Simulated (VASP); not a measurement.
# Gd (Fd-3m) in VASP: notebook, part 2 of 2

VASP 6.6.1. Earlier steps stand in the parts before.

**3. Single point, PBE, collinear spin, ferromagnetic start**

This run uses another cell than the first one, of 42.69 Å³/atom.

INCAR

```
SYSTEM = Gd
PREC = Accurate ; ENCUT = 520
EDIFF = 1E-6 ; ISMEAR = -1
SIGMA = 0.03 ; LREAL = .False.
LASPH = .True. ; NELM = 150
ALGO = Normal ; ISIF = 2
LWAVE = .False. ; LCHARG = .True.
ISPIN = 2 ; MAGMOM = 7 7
LORBIT = 11 ; LMAXMIX = 6
GGA = PE ; LELF = .True.
LVHAR = .True. ; NBANDS = 29
```

KPOINTS

```
regular mesh
0
Gamma
  9 9 9
  0 0 0
```

POSCAR

```
Gd
1.0
    0.0000000000      3.4948502666      3.4948502666
    3.4948502666      0.0000000000      3.4948502666
    3.4948502666      3.4948502666      0.0000000000
Gd
2
Direct
    0.0000000000      0.0000000000      0.0000000000
    0.2500000000      0.2500000000      0.2500000000
```

Potentials or basis: VASP PAW PBE potentials, release 64 (Gd).

Command:

```
$ cat potpaw_PBE.64/Gd/POTCAR > POTCAR
$ mpirun -np 1 vasp_std > vasp.out
```

OUTCAR:

```text
SYSTEM = Gd
   PREC = Accurate
   ENCUT = 520
   EDIFF = 1E-6
   ISMEAR = -1
   LREAL = .False.
   LASPH = .True.
   NELM = 150
   ISIF = 2
   ISPIN = 2
   LORBIT = 11
   GGA = PE

 ion  position               nearest neighbor table
   1  0.000  0.000  0.000-   2 3.03   2 3.03   2 3.03   2 3.03
   2  0.250  0.250  0.250-   1 3.03   1 3.03   1 3.03   1 3.03

  LATTYP: Found a face centered cubic cell.
 ALAT       =     6.9897005332

  Lattice vectors:

 A1 = (   0.0000000000,   3.4948502666,   3.4948502666)
 A2 = (   3.4948502666,   0.0000000000,   3.4948502666)
 A3 = (   3.4948502666,   3.4948502666,   0.0000000000)

Analysis of symmetry for initial positions (statically):
=====================================================================
 Subroutine PRICEL returns:
 Original cell was already a primitive cell.

[... 972 lines left out ...]
      4     -19.5416      1.00000
      5     -19.5416      1.00000
      6     -18.6263      1.00000
[... 757 lines left out ...]
     28       3.2686      0.00000
     29       4.3454      0.00000

 [... further k-points ...]

------------------------ aborting loop because EDIFF is reached ----------------------------------------

  FORCE on cell =-STRESS in cart. coord.  units (eV):
  Direction    XX          YY          ZZ          XY          YZ          ZX
  --------------------------------------------------------------------------------------
  -------------------------------------------------------------------------------------
  Total        0.0018906      0.0018906      0.0018906      0.0000000      0.0000000      0.0000000
  in kB        0.0354806      0.0354806      0.0354806      0.0000000      0.0000000      0.0000000
  external PRESSURE =       0.0354806 kB  Pullay stress =       0.0000000 kB

 VOLUME and BASIS-vectors are now :
 -----------------------------------------------------------------------------
  energy-cutoff  :      520.00
  volume of cell :       85.37
      direct lattice vectors                 reciprocal lattice vectors
     0.000000000  3.494850267  3.494850267    -0.143067646  0.143067646  0.143067646
     3.494850267  0.000000000  3.494850267     0.143067646 -0.143067646  0.143067646
     3.494850267  3.494850267  0.000000000     0.143067646  0.143067646 -0.143067646

 POSITION                                       TOTAL-FORCE (eV/Angst)
 -----------------------------------------------------------------------------------
      0.00000      0.00000      0.00000        -0.000000     -0.000000      0.000000
      1.74743      1.74743      1.74743         0.000000      0.000000     -0.000000
 -----------------------------------------------------------------------------------
    total drift:                               -0.000000      0.000000      0.000000

  FREE ENERGIE OF THE ION-ELECTRON SYSTEM (eV)
  ---------------------------------------------------
  free  energy   TOTEN  =       -19.9772475641 eV

  energy  without entropy=      -19.9589581815  energy(sigma->0) =      -19.96810287

 total charge

# of ion       s       p       d       f       tot
--------------------------------------------------
    1        2.077   5.516   0.686   7.069  15.348
    2        2.077   5.516   0.686   7.069  15.348
--------------------------------------------------
tot          4.153  11.031   1.373  14.138  30.695

 magnetization (x)

# of ion       s       p       d       f       tot
--------------------------------------------------
    1        0.029  -0.074   0.329   6.710   6.994
    2        0.029  -0.074   0.329   6.710   6.994
--------------------------------------------------
tot          0.058  -0.149   0.657  13.421  13.987
```

stdout:

```text
POSCAR found type information on POSCAR Gd
 POSCAR found :  1 types and       2 ions
 scaLAPACK will be used
 LDA part: xc-table for (Slater+PW92), standard interpolation
 POSCAR, INCAR and KPOINTS ok, starting setup
 FFT: planning ... GRIDC
 FFT: planning ... GRID_SOFT
 FFT: planning ... GRID
 WAVECAR not read
 entering main loop
```

Run time: 4.7 min. Hardware: 1 thread of Intel Xeon 6975P-C (Granite Rapids), shared host; peak memory 0.37 GiB.

What came out:

| Property | Result |
| --- | --- |
| Free energy | -19.9772 eV |
| Pressure | 0.0 GPa |
| Net moment | 15.36 μB per cell |
| Site moments | Gd +6.99 μB |
| Valence electrons inside the program's atomic spheres | Gd 15.35 |

Levels at points of the mesh, in eV from the Fermi level:
Spin up:
| k point | band 24 | band 25 | band 26 | band 27 | band 28 | band 29 |
| --- | --- | --- | --- | --- | --- | --- |
| (0.00, 0.00, 0.00) | -0.61 | -0.61 | 0.21 | 0.21 | 0.21 | 1.95 |
Spin down:
```
           k point  band 8  band 9  band 10  band 11  band 12  band 13
(0.00, 0.00, 0.00)  -20.10   -3.16     0.15     0.39     0.39     0.39
```

Caveat: spin-orbit coupling is left out, which moves the levels of the heavy elements; semilocal functionals describe open f shells poorly, which spoils levels, moments and volumes.

**4. Single point, PBE, collinear spin, ferromagnetic start**

This run uses another cell than the first one, of 42.69 Å³/atom.

INCAR

```
  PREC = Accurate
  ENCUT = 520
  EDIFF = 1E-7
  ISMEAR = -1
  SIGMA = 0.03
  LREAL = False
  LASPH = True
  NELM = 150
  ALGO = Normal
  ISIF = 2
  LWAVE = False
  LCHARG = False
  ISPIN = 2
  MAGMOM = 7 7
  LORBIT = 11
  LMAXMIX = 6
  GGA = PE
  NBANDS = 29
```

KPOINTS

```
Automatic mesh
0
Gamma
  9 9 9
```

POSCAR is that of step 3.

Command:

```
$ cat potpaw_PBE.64/Gd/POTCAR > POTCAR
$ mpirun -np 1 vasp_std > vasp.out
```

Run time: 5 min. Hardware: 1 thread of Intel Xeon 6975P-C (Granite Rapids), shared host; peak memory 0.37 GiB.

Results (log left out):

* Free energy: -19.9772 eV
* Pressure: 0.0 GPa
* Net moment: 15.36 μB per cell
* Site moments: Gd +6.99 μB
* Valence electrons inside the program's atomic spheres: Gd 15.35

Levels at points of the mesh, in eV from the Fermi level:
Spin up:
| k point | band 24 | band 25 | band 26 | band 27 | band 28 | band 29 |
| --- | --- | --- | --- | --- | --- | --- |
| (0.00, 0.00, 0.00) | -0.61 | -0.61 | 0.21 | 0.21 | 0.21 | 1.95 |
Spin down:
```tsv
k point	band 6	band 7	band 8	band 9	band 10	band 11	band 12	band 13	band 14	band 15
(0.00, 0.00, 0.00)	-20.10	-20.10	-20.10	-3.16	0.15	0.39	0.39	0.39	0.39	0.39
```

Caveat: spin-orbit coupling is left out, which moves the levels of the heavy elements; semilocal functionals describe open f shells poorly, which spoils levels, moments and volumes.
